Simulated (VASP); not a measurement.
Ge, 4 atoms in the cell. It takes space group P6_3/mmc (No. 194, hexagonal). Conventional cell: a = 3.998 Å, b = 3.998 Å, c = 6.599 Å, α = 90.00°, β = 90.00°, γ = 120.00°. Within 3.2 Å of Ge (site symmetry 3m) lie 4 Ge at 2.45 to 2.47 Å. This isn't the form of Ge at room conditions, which is diamond.

```yaml
Program: VASP 6.6.1
Task: single point
Functional: PBEsol
Potentials_or_basis: VASP PAW PBE potentials, release 64 (Ge_d)
Cutoff: 500 eV
k_mesh: 7 × 7 × 4
Occupations: fermi-dirac, width 0.05 eV
Spin: no spin polarisation
Dipole_correction: no
Further_INCAR_settings: ALGO = Normal; EDIFF = 1e-06; NBANDS = 36
```

Potentials or basis: VASP PAW PBE potentials, release 64 (Ge_d).

Run with:

```console
$ cat potpaw_PBE.64/Ge_d/POTCAR > POTCAR
$ mpirun -np 1 vasp_std > vasp.out
```

Hardware: 1 thread of Intel Xeon 8481C, on a shared host.

Task: How long does it take, and how much memory?

Result: Run time: 56 s on 1 thread of Intel Xeon 8481C, with other jobs on the host, peak memory 0.22 GiB. Counts: scf iterations 12, k points 24.
